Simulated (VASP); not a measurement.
# TaSi6O16 (a cell with a defect) in VASP: notebook

The runs below take TaSi6O16 (a cell with a defect) through single point, with PBE.

Program: VASP 6.6.1. These are calculated values, not measurements. Logs are shortened: lines on timing, memory, paths and dates and some standing lists are left out, and cuts for length are marked.

## (1) The cell of the first run

The cell holds a defect, 23 atoms: a = 8.726 Å, b = 8.726 Å, c = 7.186 Å, α = 65.69°, β = 65.69°, γ = 48.63°.

## (2) Single point, PBE

File INCAR:

```
  ALGO = Normal
  EDIFF = 1E-6
  ENCUT = 520
  GGA = PE
  GGA_COMPAT = False
  ISIF = 2
  ISMEAR = -1
  LASPH = True
  LCHARG = False
  LREAL = False
  LWAVE = False
  NBANDS = 82
  NELECT = 134.0
  NELM = 120
  PREC = Accurate
  SIGMA = 0.01
```

File KPOINTS:

```
k-points
0
Gamma
  1 1 1
```

File POSCAR:

```
TaSi6O16
1.0
    0.0000000000      5.0813926900      7.0944098900
    5.0813926900      0.0000000000      7.0944098900
    5.0813926900      5.0813926900      0.0000000000
Si Ta O
6 1 16
Direct
    0.2446359847      0.2865511380      0.4418745784
    0.7040200944      0.7420094083      0.9240247800
    0.5729030865      0.1558200077      0.6444632965
    0.4320166324      0.8587277379      0.3507679943
    0.9491158668      0.2588259842      0.9061925911
    0.0018743697      0.0222212977      0.3459096204
    0.0230454104      0.7730513546      0.0790181520
    0.1169276203      0.2487980728      0.6837333541
    0.4941699994      0.8295418616      0.1063429567
    0.4585271194      0.2556281207      0.8374695866
    0.9956438732      0.8564548822      0.3090094366
    0.4322862401      0.2737436521      0.4630700951
    0.8805111829      0.7321741567      0.9705250478
    0.2020585449      0.8937139077      0.4472589399
    0.8922608165      0.1036852469      0.9382344814
    0.0326150683      0.1718013888      0.1230721544
    0.6114949090      0.6770321125      0.4691451505
    0.3511904299      0.0982139570      0.3325973215
    0.7817199416      0.5146277557      0.9065359452
    0.2684526751      0.6895630033      0.9259323539
    0.7840186848      0.1533989060      0.5040019089
    0.1012080500      0.5061681832      0.2935019326
    0.6530799989      0.9060285698      0.7012186109
```

Potentials or basis: VASP PAW PBE potentials, release 64 (Si, Ta_pv, O).

Run with:

```
cat potpaw_PBE.64/Si/POTCAR potpaw_PBE.64/Ta_pv/POTCAR potpaw_PBE.64/O/POTCAR > POTCAR
mpirun -np 1 vasp_gam > vasp.out
```

OUTCAR:

```text
EDIFF = 1E-6
   ENCUT = 520
   GGA = PE
   ISIF = 2
   ISMEAR = -1
   LASPH = True
   LREAL = False
   NELECT = 134.0
   NELM = 120
   PREC = Accurate

 ion  position               nearest neighbor table
   1  0.245  0.287  0.442-  22 1.62  18 1.62  12 1.63   8 1.67   3 3.06
   2  0.704  0.742  0.924-   9 1.63  23 1.63  13 1.65  19 1.66   3 2.97   4 3.08
   3  0.573  0.156  0.644-  10 1.54  12 1.68  21 1.69  23 1.70   2 2.97   1 3.06   6 3.11
   4  0.432  0.859  0.351-  17 1.55  18 1.67  14 1.68   9 1.69   6 3.02   2 3.08
   5  0.949  0.259  0.906-  15 1.63   8 1.65  16 1.66  19 1.68   6 3.00
   6  0.002  0.022  0.346-  11 1.61  14 1.62  21 1.62  16 1.65   5 3.00   4 3.02   3 3.11   7 3.32

   7  0.023  0.773  0.079-  20 1.73  11 1.94  13 1.97  22 2.02  15 2.20   6 3.32
   8  0.117  0.249  0.684-   5 1.65   1 1.67
   9  0.494  0.830  0.106-   2 1.63   4 1.69
  10  0.459  0.256  0.837-   3 1.54
  11  0.996  0.856  0.309-   6 1.61   7 1.94
  12  0.432  0.274  0.463-   1 1.63   3 1.68
  13  0.881  0.732  0.971-   2 1.65   7 1.97
  14  0.202  0.894  0.447-   6 1.62   4 1.68
  15  0.892  0.104  0.938-   5 1.63   7 2.20
  16  0.033  0.172  0.123-   6 1.65   5 1.66
  17  0.611  0.677  0.469-   4 1.55
  18  0.351  0.098  0.333-   1 1.62   4 1.67
  19  0.782  0.515  0.907-   2 1.66   5 1.68
  20  0.268  0.690  0.926-   7 1.73
  21  0.784  0.153  0.504-   6 1.62   3 1.69
  22  0.101  0.506  0.294-   1 1.62   7 2.02
  23  0.653  0.906  0.701-   2 1.63   3 1.70

  LATTYP: Found a body centered tetragonal cell.
 ALAT       =     7.1861744579
 C/A-ratio  =     1.9744608015

  Lattice vectors:

 A1 = (  -5.0813926900,   0.0000000000,   7.0944098900)
 A2 = (   5.0813926900,   0.0000000000,   7.0944098900)
 A3 = (   0.0000000000,   5.0813926900,  -7.0944098900)

Analysis of symmetry for initial positions (statically):
=====================================================================
 Subroutine PRICEL returns:
 Original cell was already a primitive cell.

 Routine SETGRP: Setting up the symmetry group for a
 body centered tetragonal supercell.

 Subroutine GETGRP returns: Found  1 space group operations
 (whereof  1 operations were pure point group operations)
 out of a pool of 16 trial point group operations.

The static configuration has the point symmetry C_1 .

Analysis of symmetry for dynamics (positions and initial velocities):
=====================================================================
 Subroutine PRICEL returns:
 Original cell was already a primitive cell.

 Routine SETGRP: Setting up the symmetry group for a
 body centered tetragonal supercell.

 Subroutine GETGRP returns: Found  1 space group operations
 (whereof  1 operations were pure point group operations)
 out of a pool of 16 trial point group operations.

The dynamic configuration has the point symmetry C_1 .

 Subroutine INISYM returns: Found  1 space group operations
 (whereof  1 operations are pure point group operations),
 and found     1 'primitive' translations

----------------------------------------------------------------------------------------

                                     Primitive cell

  volume of cell :     366.3632

  direct lattice vectors                    reciprocal lattice vectors
     0.000000000  5.081392690  7.094409890    -0.098398221  0.098398221  0.070478025
     5.081392690  0.000000000  7.094409890     0.098398221 -0.098398221  0.070478025
     5.081392690  5.081392690  0.000000000     0.098398221  0.098398221 -0.070478025

  length of vectors
     8.726465685  8.726465685  7.186174458     0.155985806  0.155985806  0.155985806

  position of ions in fractional coordinates (direct lattice)
     0.244635985  0.286551138  0.441874578
     0.704020094  0.742009408  0.924024780
     0.572903086  0.155820008  0.644463296
     0.432016632  0.858727738  0.350767994
     0.949115867  0.258825984  0.906192591
     0.001874370  0.022221298  0.345909620
[... 15 lines left out ...]
     0.101208050  0.506168183  0.293501933
     0.653079999  0.906028570  0.701218611

  ion indices of the primitive-cell ions
   primitive index   ion index
                 1           1
                 2           2
                 3           3
                 4           4
                 5           5
                 6           6
[... 15 lines left out ...]
                22          22
                23          23

----------------------------------------------------------------------------------------

 KPOINTS: k-points

Automatic generation of k-mesh.
 Grid dimensions read from file:
 generate k-points for:    1    1    1

 Generating k-lattice:

  Cartesian coordinates                     Fractional coordinates (reciprocal lattice)
    -0.098398221  0.098398221  0.070478025     1.000000000  0.000000000  0.000000000
     0.098398221 -0.098398221  0.070478025     0.000000000  1.000000000  0.000000000
     0.098398221  0.098398221 -0.070478025    -0.000000000 -0.000000000  1.000000000

  Length of vectors
     0.155985806  0.155985806  0.155985806

  Shift w.r.t. Gamma in fractional coordinates (k-lattice)
     0.000000000  0.000000000  0.000000000

 Subroutine IBZKPT returns following result:
 ===========================================

 Found      1 irreducible k-points:

 Following reciprocal coordinates:
            Coordinates               Weight
  0.000000  0.000000  0.000000      1.000000
   k-points           NKPTS =      1   k-points in BZ     NKDIM =      1   number of bands    NBANDS=     82
   number of dos      NEDOS =    301   number of ions     NIONS =     23
   total plane-waves  NPLWV = 264600
   dimension x,y,z NGX =    70 NGY =   70 NGZ =   54
   dimension x,y,z NGXF=   140 NGYF=  140 NGZF=  108
   ions per type =               6   1  16
   NGX,Y,Z   is equivalent  to a cutoff of  13.34, 13.34, 12.49 a.u.
   NGXF,Y,Z  is equivalent  to a cutoff of  26.67, 26.67, 24.98 a.u.
 SYSTEM =  unknown system
   PREC   = accura    normal or accurate (medium, high low for compatibility)
   ISTART =      0    job   : 0-new  1-cont  2-samecut
   ICHARG =      2    charge: 1-file 2-atom 10-const
   ISPIN  =      1    spin polarized calculation?
   LNONCOLLINEAR =      F non collinear calculations
   LSORBIT =      F    spin-orbit coupling
   LASPH  =      T    aspherical Exc in radial PAW
   ENCUT  =  520.0 eV  38.22 Ry    6.18 a.u.  16.23 16.23 13.36*2*pi/ulx,y,z
   NELM   =    120;   NELMIN=  2; NELMDL= -5     # of ELM steps
   EDIFF  = 0.1E-05   stopping-criterion for ELM
   LREAL  =      F    real-space projection
   EDIFFG = 0.1E-04   stopping-criterion for IOM
   NSW    =      0    number of steps for IOM
   IBRION =     -1    ionic relax: 0-MD 1-quasi-New 2-CG
   NFREE  =      0    steps in history (QN), initial steepest desc. (CG)
   ISIF   =      2    stress and relaxation
   ISYM   =      2    0-nonsym 1-usesym 2-fastsym
   POTIM  = 0.5000    time-step for ionic-motion
   TEBEG  =    0.0;   TEEND  =   0.0 temperature during run
   PSTRESS=    0.0 pullay stress
   NELECT =     134.0000    total number of electrons
   NUPDOWN=      -1.0000    fix difference up-down
   EMIN   =  10.00;   EMAX   =-10.00  energy-range for DOS
   EFERMI =   0.00;   METHOD = LEGACY
   ISMEAR =    -1;   SIGMA  =   0.01  broadening in eV -4-tet -1-fermi 0-gaus
   EFERMI_NEDOS =   21; number of points for ismear=-14 and -15
   IALGO  =     38    algorithm
   IMIX   =      4    mixing-type and parameters
     AMIX     =   0.40;   BMIX     =  1.00
     AMIX_MAG =   1.60;   BMIX_MAG =  1.00
  volume/ion in A,a.u.               =      15.93       107.49
  Fermi-wavevector in a.u.,A,eV,Ry     =   1.170772  2.212439 18.649617  1.370708
  Thomas-Fermi vector in A             =   2.307226
   LORBIT       =      0    0 simple, 1 ext, 2 COOP (PROOUT), +10 PAW based schemes
   GGA     = PE    functional components
   LHFCALC =     F    Hartree Fock is set to
   AEXX    =    0.0000 exact exchange contribution
   IVDW    =     0    specifies the selected vdW correction
   LEPSILON=     F    determine dielectric tensor
   LRPA    =     F    only Hartree local field effects (RPA)
 non-spin polarized calculation
  energy-cutoff  :      520.00
  volume of cell :      366.36
 maximum number of plane-waves:      4932
 NGX is ok and might be reduce to    70
   NGX = 33   NGY = 33   NGZ = 27

 number of electron     134.0000001 magnetization

 Free energy of the ion-electron system (eV)
  ---------------------------------------------------
  ext. energy  EPLUGINS =         0.00000000
  ---------------------------------------------------
  free energy    TOTEN  =      -176.83093777 eV

  energy without entropy =     -176.83093777  energy(sigma->0) =     -176.83093777

 E-fermi :   0.9584     XC(G=0):  -8.3379

 val. band max:        0.7155357984   @ k =   0.0000   0.0000   0.0000
 cond. band min:       3.8022948061   @ k =   0.0000   0.0000   0.0000
 fundamental gap:      3.0867590077
 Fermi energy:         0.9583691272

 k-point     1 :       0.0000    0.0000    0.0000
  band No.  band energies     occupation
      1     -34.5398      2.00000
      2     -34.3846      2.00000
      3     -34.2808      2.00000
      4     -20.0190      2.00000
      5     -19.3241      2.00000
      6     -19.2151      2.00000
[... 71 lines left out ...]
     78       8.2469      0.00000
     79       8.2685      0.00000
 [bands above 79 left out]

------------------------ aborting loop because EDIFF is reached ----------------------------------------

  FORCE on cell =-STRESS in cart. coord.  units (eV):
  Direction    XX          YY          ZZ          XY          YZ          ZX
  --------------------------------------------------------------------------------------
  -------------------------------------------------------------------------------------
  Total       16.3624241     17.8318311      9.6861300      2.2441612      6.1522439     -2.4699405
  in kB       71.5560630     77.9820655     42.3593305      9.8141533     26.9049591    -10.8015301
  external PRESSURE =      63.9658197 kB  Pullay stress =       0.0000000 kB

 VOLUME and BASIS-vectors are now :
 -----------------------------------------------------------------------------
  energy-cutoff  :      520.00
  volume of cell :      366.36
      direct lattice vectors                 reciprocal lattice vectors
     0.000000000  5.081392690  7.094409890    -0.098398221  0.098398221  0.070478025
     5.081392690  0.000000000  7.094409890     0.098398221 -0.098398221  0.070478025
     5.081392690  5.081392690  0.000000000     0.098398221  0.098398221 -0.070478025

 POSITION                                       TOTAL-FORCE (eV/Angst)
 -----------------------------------------------------------------------------------
      3.70142      3.48843      3.76846         0.008346     -0.011545     -0.020762
      8.46577      8.27274     10.25873        -0.041659      0.011270     -0.043177
      4.06655      6.18592      5.16986        -0.138611     -0.049426      0.039994
      6.14592      3.97764      9.15707         0.026645     -0.122594      0.007667
      5.91992      9.42755      8.56963         0.012247     -0.034549      0.059984
      1.87062      1.76723      0.17094         0.025427      0.017607      0.006455
[... 15 lines left out ...]
      4.06344      2.00568      4.30898         0.002552      0.009316     -0.012699
      8.16705      6.88172     11.06096         0.004042     -0.033042      0.034448
 -----------------------------------------------------------------------------------
    total drift:                               -0.000418      0.000597     -0.001713

  FREE ENERGIE OF THE ION-ELECTRON SYSTEM (eV)
  ---------------------------------------------------
  free  energy   TOTEN  =      -176.8309377675 eV

  energy  without entropy=     -176.8309377675  energy(sigma->0) =     -176.83093777
```

It took 47 s on 1 thread of AMD EPYC 9R45 (Zen 5), shared host; peak memory 0.53 GiB.

Results:

- Free energy: -176.8309 eV
- Largest force: 0.498 eV/Å

Forces on the atoms (eV/Å):
```
Si   0.008 -0.012 -0.021
Si  -0.042  0.011 -0.043
Si  -0.139 -0.049  0.040
Si   0.027 -0.123  0.008
Si   0.012 -0.035  0.060
Si   0.025  0.018  0.006
Ta   0.288 -0.173 -0.321
O   -0.010 -0.007  0.013
O    0.035  0.007 -0.012
O    0.155  0.044 -0.015
O    0.060  0.044  0.012
O    0.003  0.035  0.012
O   -0.031 -0.052 -0.016
O   -0.002  0.016  0.023
O   -0.021 -0.014 -0.045
O    0.009  0.015 -0.003
O   -0.036  0.148  0.000
O   -0.021  0.013 -0.031
O    0.004  0.006  0.010
O   -0.345  0.139  0.331
O    0.013 -0.007 -0.029
O    0.003  0.009 -0.013
O    0.004 -0.033  0.034
```

Caveat: the k points lie up to 0.98 Å⁻¹ apart; the cell carries a net charge on a neutralising background, which shifts energy and pressure; the cell is charged against a uniform background, so pressure and absolute levels hang on convention; spin-orbit coupling is left out, which moves the levels of the heavy elements.

## (3) Single point, PBE

File INCAR:

```
SYSTEM = TaSi6O16
PREC = Accurate
ENCUT = 520
EDIFF = 1E-6
ISMEAR = -1
SIGMA = 0.01
LREAL = .FALSE.
LASPH = .TRUE.
NELM = 120
ALGO = Normal
ISIF = 2
LWAVE = .FALSE.
LCHARG = .TRUE.
GGA = PE
LELF = .TRUE.
LVHAR = .TRUE.
NBANDS = 82
NELECT = 134.0
GGA_COMPAT = .FALSE.
```

File KPOINTS:

```
Automatic mesh
0
G
  1 1 1
  0 0 0
```

File POSCAR:

```
TaSi6O16
1.0
    0.0000000000      5.0813926900      7.0944098900
    5.0813926900      0.0000000000      7.0944098900
    5.0813926900      5.0813926900      0.0000000000
Si Ta O
6 1 16
Direct
    0.2455686025      0.2557999179      0.4806159569
    0.7408083742      0.7664470883      0.9148974888
    0.5715329726      0.1731249740      0.6106640030
    0.4182226528      0.8556281346      0.3558726643
    0.9550172802      0.3091290810      0.8957669667
   -0.0308216702      0.0413940004      0.3343531824
    0.5656026542      0.4442837099     -0.2275268586
    0.1830137057      0.2049001623      0.7443155617
    0.5389831070      0.8196786506      0.1208260673
    0.4477110043      0.3137684032      0.7930720604
    0.9113134648      0.9213891477      0.3039618875
    0.4204312771      0.2955950310      0.4471482412
    0.9215602644      0.7553883805      0.9232771339
    0.1882677581      0.9105400694      0.4121891547
    0.8304260771      0.2514288115      0.8502312501
   -0.0125056950      0.2152286222      0.1327078049
    0.5481775870      0.6334255094      0.5139708037
    0.4047723275      0.0261350499      0.4098066496
    0.8026189529      0.5608455320      0.8605340578
    0.4003234998      0.5936782463      0.9632865938
    0.7707004562      0.1877591318      0.5155598071
    0.0518863300      0.4219025285      0.3810233078
    0.6148860068      0.9501446861      0.7234984712
```

Potentials or basis: VASP PAW PBE potentials, release 64 (Si, Ta_pv, O).

Run with:

```
cat potpaw_PBE.64/Si/POTCAR potpaw_PBE.64/Ta_pv/POTCAR potpaw_PBE.64/O/POTCAR > POTCAR
mpirun -np 1 vasp_gam > vasp.out
```

Run time: 52 s. Hardware: 1 thread of AMD EPYC 9R45 (Zen 5), shared host; peak memory 0.53 GiB.

It converged, with:

* Free energy: -175.8969 eV
* Largest force: 0.462 eV/Å

Forces in eV/Å, atoms in the order of the input:
```
Si  -0.055  0.128  0.037
Si   0.001 -0.106 -0.143
Si   0.005 -0.015 -0.001
Si  -0.017  0.020 -0.007
Si   0.008  0.012  0.001
Si   0.077  0.064  0.125
Ta  -0.362 -0.035  0.044
O   -0.028 -0.003  0.025
O   -0.032 -0.003  0.026
O   -0.010 -0.027 -0.120
O   -0.073 -0.046 -0.128
O   -0.004 -0.028 -0.012
O   -0.004  0.094  0.125
O    0.005 -0.027 -0.004
O   -0.033  0.104  0.021
O    0.003  0.021 -0.021
O   -0.015 -0.076  0.059
O    0.035 -0.011  0.012
O    0.024  0.002  0.012
O    0.459  0.038 -0.029
O   -0.016  0.010  0.021
O    0.035 -0.148 -0.028
O   -0.003  0.033 -0.015
```

Levels at points of the mesh, in eV from the Fermi level:
```tsv
k point	band 65	band 66	band 67	band 68	band 69	band 70
(0.00, 0.00, 0.00)	-0.53	-0.46	-0.34	3.25	3.31	3.53
```

Caveat: the k points lie up to 0.98 Å⁻¹ apart; the cell carries a net charge on a neutralising background, which shifts energy and pressure; the cell is charged against a uniform background, so pressure and absolute levels hang on convention; spin-orbit coupling is left out, which moves the levels of the heavy elements.
